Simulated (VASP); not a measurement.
# Hg (Pm-3m) in VASP: a series of runs

Aim: see how the results for Hg move with the level of theory and the settings. Levels: r2SCAN, r2SCAN0. Tasks: single point.

Program: VASP 6.6.1. These are calculated values, not measurements. Logs are shortened: lines on timing, memory, paths and dates and some standing lists are left out, and cuts for length are marked.

### 1 The cell of the first run

The structure is cubic, space group Pm-3m (No. 221). Conventional cell: a = 3.009 Å, b = 3.009 Å, c = 3.009 Å, α = 90.00°, β = 90.00°, γ = 90.00°. Within 4.0 Å of Hg (site symmetry m-3m) lie 6 Hg at 3.01 Å.

### 2 Single point, r2SCAN

POSCAR reads:

```
Hg
1.0
    3.0088626820      0.0000000000      0.0000000000
    0.0000000000      3.0088626820      0.0000000000
    0.0000000000      0.0000000000      3.0088626820
Hg
1
Direct
    0.0000000000      0.0000000000      0.0000000000
```

INCAR.step1 reads:

```
SYSTEM = Hg
PREC     = Accurate       ! precision mode
ENCUT    = 520            ! plane-wave cutoff, eV
ISMEAR   = -1             ! smearing method
SIGMA    = 0.1            ! smearing width, eV
LREAL    = .False.        ! projectors in reciprocal space
LASPH    = .True.         ! aspherical terms in the spheres
NELM     = 80             ! most SCF steps
NBANDS   = 12             ! bands
GGA      = PE             ! functional
ALGO     = Normal         ! electronic algorithm
EDIFF    = 1E-4           ! SCF threshold, eV
LWAVE    = .True.         ! write WAVECAR
LCHARG   = .False.        ! write CHGCAR
```

INCAR.step2 reads:

```
SYSTEM = Hg
PREC     = Accurate       ! precision mode
ENCUT    = 520            ! plane-wave cutoff, eV
EDIFF    = 1E-6           ! SCF threshold, eV
ISMEAR   = -1             ! smearing method
SIGMA    = 0.1            ! smearing width, eV
LREAL    = .False.        ! projectors in reciprocal space
LASPH    = .True.         ! aspherical terms in the spheres
NELM     = 80             ! most SCF steps
ALGO     = Normal         ! electronic algorithm
ISIF     = 2              ! what is computed and relaxed
LWAVE    = .False.        ! write WAVECAR
LCHARG   = .False.        ! write CHGCAR
METAGGA  = R2SCAN         ! meta-GGA
LMIXTAU  = .True.       
NBANDS   = 12             ! bands
ISTART   = 1
```

KPOINTS reads:

```
Automatic mesh
0
Gamma
  5 5 5
  0 0 0
```

Potentials or basis: VASP PAW PBE potentials, release 64 (Hg).

Started as:

```console
> cat potpaw_PBE.64/Hg/POTCAR > POTCAR
> cp INCAR.step1 INCAR
> mpirun -np 1 vasp_std > vasp.out
> cp INCAR.step2 INCAR
> mpirun -np 1 vasp_std > vasp.out
```

OUTCAR:

```text
SYSTEM = Hg
   PREC = Accurate
   ENCUT = 520
   EDIFF = 1E-6
   ISMEAR = -1
   LREAL = .False.
   LASPH = .True.
   NELM = 80
   ISIF = 2
   METAGGA = R2SCAN
   ISTART = 1

 ion  position               nearest neighbor table
   1  0.000  0.000  0.000-

  LATTYP: Found a simple cubic cell.
 ALAT       =     3.0088626820

  Lattice vectors:

 A1 = (   3.0088626820,   0.0000000000,   0.0000000000)
 A2 = (   0.0000000000,   3.0088626820,   0.0000000000)
 A3 = (   0.0000000000,   0.0000000000,   3.0088626820)

Analysis of symmetry for initial positions (statically):
=====================================================================
 Subroutine PRICEL returns:
 Original cell was already a primitive cell.

 Routine SETGRP: Setting up the symmetry group for a
 simple cubic supercell.

 Subroutine GETGRP returns: Found 48 space group operations
 (whereof 48 operations were pure point group operations)
 out of a pool of 48 trial point group operations.

The static configuration has the point symmetry O_h .

Analysis of symmetry for dynamics (positions and initial velocities):
=====================================================================
 Subroutine PRICEL returns:
 Original cell was already a primitive cell.

 Routine SETGRP: Setting up the symmetry group for a
 simple cubic supercell.

 Subroutine GETGRP returns: Found 48 space group operations
 (whereof 48 operations were pure point group operations)
 out of a pool of 48 trial point group operations.

The dynamic configuration has the point symmetry O_h .

 Subroutine INISYM returns: Found 48 space group operations
 (whereof 48 operations are pure point group operations),
 and found     1 'primitive' translations

----------------------------------------------------------------------------------------

                                     Primitive cell

  volume of cell :      27.2400

  direct lattice vectors                    reciprocal lattice vectors
     3.008862682  0.000000000  0.000000000     0.332351491  0.000000000  0.000000000
     0.000000000  3.008862682  0.000000000     0.000000000  0.332351491  0.000000000
     0.000000000  0.000000000  3.008862682     0.000000000  0.000000000  0.332351491

  length of vectors
     3.008862682  3.008862682  3.008862682     0.332351491  0.332351491  0.332351491

  position of ions in fractional coordinates (direct lattice)
     0.000000000  0.000000000  0.000000000

  ion indices of the primitive-cell ions
   primitive index   ion index
                 1           1

----------------------------------------------------------------------------------------

 KPOINTS: Automatic mesh

Automatic generation of k-mesh.
 Grid dimensions read from file:
 generate k-points for:    5    5    5

 Generating k-lattice:

  Cartesian coordinates                     Fractional coordinates (reciprocal lattice)
     0.066470298  0.000000000  0.000000000     0.200000000  0.000000000  0.000000000
     0.000000000  0.066470298  0.000000000     0.000000000  0.200000000  0.000000000
     0.000000000  0.000000000  0.066470298     0.000000000  0.000000000  0.200000000

  Length of vectors
     0.066470298  0.066470298  0.066470298

  Shift w.r.t. Gamma in fractional coordinates (k-lattice)
     0.000000000  0.000000000  0.000000000

 Subroutine IBZKPT returns following result:
 ===========================================

 Found     10 irreducible k-points:

 Following reciprocal coordinates:
            Coordinates               Weight
  0.000000  0.000000  0.000000      1.000000
  0.200000  0.000000  0.000000      6.000000
  0.400000  0.000000  0.000000      6.000000
  0.200000  0.200000  0.000000     12.000000
  0.400000  0.200000  0.000000     24.000000
  0.400000  0.400000  0.000000     12.000000
  0.200000  0.200000  0.200000      8.000000
  0.400000  0.200000  0.200000     24.000000
  0.400000  0.400000  0.200000     24.000000
  0.400000  0.400000  0.400000      8.000000
   k-points           NKPTS =     10   k-points in BZ     NKDIM =     10   number of bands    NBANDS=     12
   number of dos      NEDOS =    301   number of ions     NIONS =      1
   total plane-waves  NPLWV =  13824
   dimension x,y,z NGX =    24 NGY =   24 NGZ =   24
   dimension x,y,z NGXF=    48 NGYF=   48 NGZF=   48
   ions per type =               1
   NGX,Y,Z   is equivalent  to a cutoff of  13.26, 13.26, 13.26 a.u.
   NGXF,Y,Z  is equivalent  to a cutoff of  26.52, 26.52, 26.52 a.u.
 SYSTEM =  Hg
   PREC   = accura    normal or accurate (medium, high low for compatibility)
   ISTART =      1    job   : 0-new  1-cont  2-samecut
   ICHARG =      0    charge: 1-file 2-atom 10-const
   ISPIN  =      1    spin polarized calculation?
   LNONCOLLINEAR =      F non collinear calculations
   LSORBIT =      F    spin-orbit coupling
   LASPH  =      T    aspherical Exc in radial PAW
   ENCUT  =  520.0 eV  38.22 Ry    6.18 a.u.   5.59  5.59  5.59*2*pi/ulx,y,z
   NELM   =     80;   NELMIN=  2; NELMDL=  0     # of ELM steps
   EDIFF  = 0.1E-05   stopping-criterion for ELM
   LREAL  =      F    real-space projection
   EDIFFG = 0.1E-04   stopping-criterion for IOM
   NSW    =      0    number of steps for IOM
   IBRION =     -1    ionic relax: 0-MD 1-quasi-New 2-CG
   NFREE  =      0    steps in history (QN), initial steepest desc. (CG)
   ISIF   =      2    stress and relaxation
   ISYM   =      2    0-nonsym 1-usesym 2-fastsym
   POTIM  = 0.5000    time-step for ionic-motion
   TEBEG  =    0.0;   TEEND  =   0.0 temperature during run
   PSTRESS=    0.0 pullay stress
   NELECT =      12.0000    total number of electrons
   NUPDOWN=      -1.0000    fix difference up-down
   EMIN   =  10.00;   EMAX   =-10.00  energy-range for DOS
   EFERMI =   0.00;   METHOD = LEGACY
   ISMEAR =    -1;   SIGMA  =   0.10  broadening in eV -4-tet -1-fermi 0-gaus
   EFERMI_NEDOS =   21; number of points for ismear=-14 and -15
   IALGO  =     38    algorithm
   IMIX   =      4    mixing-type and parameters
     AMIX     =   0.40;   BMIX     =  1.00
     AMIX_MAG =   1.60;   BMIX_MAG =  1.00
  volume/ion in A,a.u.               =      27.24       183.82
  Fermi-wavevector in a.u.,A,eV,Ry     =   1.245660  2.353956 21.111739  1.551669
  Thomas-Fermi vector in A             =   2.379872
   LORBIT       =      0    0 simple, 1 ext, 2 COOP (PROOUT), +10 PAW based schemes
   METAGGA = R2SCAN    functional components
   LHFCALC =     F    Hartree Fock is set to
   AEXX    =    0.0000 exact exchange contribution
   IVDW    =     0    specifies the selected vdW correction
   LEPSILON=     F    determine dielectric tensor
   LRPA    =     F    only Hartree local field effects (RPA)
 non-spin polarized calculation
  energy-cutoff  :      520.00
  volume of cell :       27.24
 maximum number of plane-waves:       743
 NGX is ok and might be reduce to    24

 number of electron      12.0000002 magnetization

 Free energy of the ion-electron system (eV)
  ---------------------------------------------------
  ext. energy  EPLUGINS =         0.00000000
  ---------------------------------------------------
  free energy    TOTEN  =       -49.37973200 eV

  energy without entropy =      -49.36929481  energy(sigma->0) =      -49.37451340

 E-fermi :   2.3303     XC(G=0): -10.5968

 val. band max:        1.9534924909   @ k =   0.4000   0.0000   0.0000
 cond. band min:       2.4504627180   @ k =   0.4000   0.4000   0.4000
 fundamental gap:      0.4969702271
 Fermi energy:         2.3303259923

 k-point     1 :       0.0000    0.0000    0.0000
  band No.  band energies     occupation
      1      -6.8146      2.00000
      2      -6.6622      2.00000
      3      -6.6622      2.00000
      4      -4.5619      2.00000
      5      -4.5619      2.00000
      6      -4.5619      2.00000
      7      12.1007      0.00000
      8      12.1007      0.00000
      9      12.1007      0.00000
     10      15.6084      0.00000
     11      17.5899      0.00000
     12      17.5899      0.00000

 k-point     2 :       0.2000    0.0000    0.0000
  band No.  band energies     occupation
      1      -6.6025      2.00000
      2      -6.5633      2.00000
      3      -5.7025      2.00000
      4      -4.8015      2.00000
      5      -4.8015      2.00000
      6      -4.5413      2.00000
      7       7.3902      0.00000
      8      13.1219      0.00000
      9      13.1219      0.00000
     10      16.5979      0.00000
     11      17.3528      0.00000
     12      22.4990      0.00000

 k-point     3 :       0.4000    0.0000    0.0000
  band No.  band energies     occupation
      1      -6.5039      2.00000
      2      -6.2962      2.00000
      3      -5.1635      2.00000
      4      -5.1635      2.00000
      5      -4.5077      2.00000
      6      -2.7516      2.00000
      7       1.9535      1.95486
      8      15.4088      0.00000
      9      15.4088      0.00000
     10      16.8940      0.00000
     11      17.2341      0.00000
     12      21.7393      0.00000
[... 76 lines left out ...]
 k-point     9 :       0.4000    0.4000    0.2000
  band No.  band energies     occupation
      1      -6.1383      2.00000
      2      -5.5617      2.00000
      3      -5.4495      2.00000
      4      -5.4202      2.00000
      5      -4.2995      2.00000
      6       0.4164      2.00000
      7       5.0535      0.00000
      8       6.0910      0.00000
      9      11.0462      0.00000
     10      13.6820      0.00000
     11      17.1705      0.00000
     12      17.6228      0.00000

 k-point    10 :       0.4000    0.4000    0.4000
  band No.  band energies     occupation
      1      -6.0411      2.00000
      2      -5.9712      2.00000
      3      -5.9712      2.00000
      4      -4.2545      2.00000
      5      -4.2545      2.00000
      6       2.4505      0.46246
      7       6.9923      0.00000
      8       6.9923      0.00000
      9       8.8067      0.00000
     10      11.4117      0.00000
     11      14.1563      0.00000
     12      14.1563      0.00000

------------------------ aborting loop because EDIFF is reached ----------------------------------------

  FORCE on cell =-STRESS in cart. coord.  units (eV):
  Direction    XX          YY          ZZ          XY          YZ          ZX
  --------------------------------------------------------------------------------------
  -------------------------------------------------------------------------------------
  Total        0.0102997      0.0102997      0.0102997      0.0000000      0.0000000     -0.0000000
  in kB        0.6057966      0.6057966      0.6057966      0.0000000      0.0000000     -0.0000000
  external PRESSURE =       0.6057966 kB  Pullay stress =       0.0000000 kB

 VOLUME and BASIS-vectors are now :
 -----------------------------------------------------------------------------
  energy-cutoff  :      520.00
  volume of cell :       27.24
      direct lattice vectors                 reciprocal lattice vectors
     3.008862682  0.000000000  0.000000000     0.332351491  0.000000000  0.000000000
     0.000000000  3.008862682  0.000000000     0.000000000  0.332351491  0.000000000
     0.000000000  0.000000000  3.008862682     0.000000000  0.000000000  0.332351491

 POSITION                                       TOTAL-FORCE (eV/Angst)
 -----------------------------------------------------------------------------------
      0.00000      0.00000      0.00000         0.000000      0.000000      0.000000
 -----------------------------------------------------------------------------------
    total drift:                                0.000000      0.000000      0.000000

  FREE ENERGIE OF THE ION-ELECTRON SYSTEM (eV)
  ---------------------------------------------------
  free  energy   TOTEN  =       -49.3797319969 eV

  energy  without entropy=      -49.3692948107  energy(sigma->0) =      -49.37451340
```

Run time: 10 s. Hardware: 1 thread of Intel Xeon 8481C, shared host; peak memory 0.14 GiB.

Results:

```yaml
Free_energy: -49.3797 eV
Pressure: 0.1 GPa
Band_gap_on_the_k_mesh: zero (bands 6 and 7 overlap by 0.50 eV)
```

Levels at points of the mesh, in eV from the Fermi level:
| k point | band 3 | band 4 | band 5 | band 6 | band 7 | band 8 | band 9 | band 10 |
| --- | --- | --- | --- | --- | --- | --- | --- | --- |
| (0.00, 0.00, 0.00) | -8.99 | -6.89 | -6.89 | -6.89 | 9.77 | 9.77 | 9.77 | 13.28 |

Caveat: the k points lie up to 0.42 Å⁻¹ apart; the PAW data sets were made with another functional, which shifts forces and pressure a little; spin-orbit coupling is left out, which moves the levels of the heavy elements.

### 3 Single point, r2SCAN0

POSCAR is that of step 2.

INCAR.step1 reads:

```
SYSTEM = Hg
ALGO = Normal
EDIFF = 1E-5
ENCUT = 520
GGA = PE
ISIF = 2
ISMEAR = -1
LASPH = .TRUE.
LCHARG = .FALSE.
LREAL = .FALSE.
LWAVE = .TRUE.
NBANDS = 12
NELM = 60
PREC = Accurate
SIGMA = 0.1
```

INCAR.step2 reads:

```
SYSTEM = Hg
AEXX = 0.25
ALGO = Normal
EDIFF = 1E-6
ENCUT = 520
ISIF = 2
ISMEAR = -1
ISTART = 1
LASPH = .TRUE.
LCHARG = .FALSE.
LHFCALC = .TRUE.
LMIXTAU = .TRUE.
LREAL = .FALSE.
LWAVE = .FALSE.
METAGGA = R2SCAN
NBANDS = 12
NELM = 60
PREC = Accurate
PRECFOCK = Normal
SIGMA = 0.1
```

KPOINTS reads:

```
k-points
0
G
  5 5 5
  0 0 0
```

Potentials or basis: VASP PAW PBE potentials, release 64 (Hg).

Started as:

```console
> cat potpaw_PBE.64/Hg/POTCAR > POTCAR
> cp INCAR.step1 INCAR
> mpirun -np 1 vasp_std > vasp.out
> cp INCAR.step2 INCAR
> mpirun -np 1 vasp_std > vasp.out
```

Wall time 4 min (1 thread of Intel Xeon 8481C, shared host); peak memory 0.16 GiB.

The run converged. Its results:

* Free energy: -37.5579 eV
* Pressure: -0.1 GPa
* Band gap on the k mesh: zero (bands 6 and 7 overlap by 1.09 eV)

Levels at points of the mesh, in eV from the Fermi level:
```csv
k point,band 3,band 4,band 5,band 6,band 7,band 8,band 9,band 10
"(0.00, 0.00, 0.00)",-10.87,-8.91,-8.91,-8.91,10.48,10.48,10.48,13.89
```

Caveat: the k points lie up to 0.42 Å⁻¹ apart, too coarse for converged energies and pressures of a metal; the PAW data sets were made with another functional, which shifts forces and pressure a little; spin-orbit coupling is left out, which moves the levels of the heavy elements.

The gap in the log of VASP goes by the Fermi energy; the results here count the filled bands.